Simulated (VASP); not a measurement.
Crystal: Cu3Sb.

```
Sb Cu
1.0
     4.28000    0.00000    0.00000
     0.00000    4.28000    0.00000
     0.00000    0.00000    4.28000
Sb Cu
1 3
Direct
  0.00000 0.00000 0.00000
  0.50000 0.00000 0.00000
  0.00000 0.00000 0.50000
  0.00000 0.50000 0.00000
```

- Program: VASP 6.6.1
- Task: relaxation of cell and atoms
- Functional: LDA
- Potentials or basis: VASP PAW LDA potentials, release 64 (Sb, Cu)
- Cutoff: 600 eV
- k mesh: 6 × 6 × 6
- Occupations: fermi-dirac, width 0.1 eV
- Spin: no spin polarisation

At the start: pressure 36.4 GPa; volume 19.60 Å³/atom.

Q: How do energy, volume and symmetry change on relaxing?

A: Over 3 steps the energy falls by 673.6 meV/atom and the volume is 27.60 Å³/atom (+40.8 %); space group Pm-3m (No. 221, to 0.1 Å) before and after.

The path:
| step | energy change (eV) | largest force (eV/Å) | pressure (GPa) | volume (Å³) |
| --- | --- | --- | --- | --- |
| 1 | 0.0000 | 0.0000 | 36.38 | 78.40 |
| 2 | -1.8755 | 0.0000 | -6.92 | 140.53 |
| 3 | -2.6942 | 0.0000 | 0.00 | 110.41 |

Final structure:
```xyz
4
Lattice="4.7974 0.0000 0.0000 0.0000 4.7974 0.0000 0.0000 0.0000 4.7974" Properties=species:S:1:pos:R:3 pbc="T T T"
Sb    0.0000    0.0000    0.0000
Cu    2.3987    0.0000    0.0000
Cu    0.0000    0.0000    2.3987
Cu    0.0000    2.3987    0.0000
```

Caveat: the volume moved by over 15 % at a fixed basis, so the end points are rough.

Run time: the LDA cell relaxation behind this (4 atoms in its input) took 2 min (wall time) on one MPI rank of Intel Xeon Platinum 8259CL (Skylake/Cascade Lake). The command was `mpirun -np 1 vasp_std > vasp.out`. The host was shared with other jobs, which can slow a run.
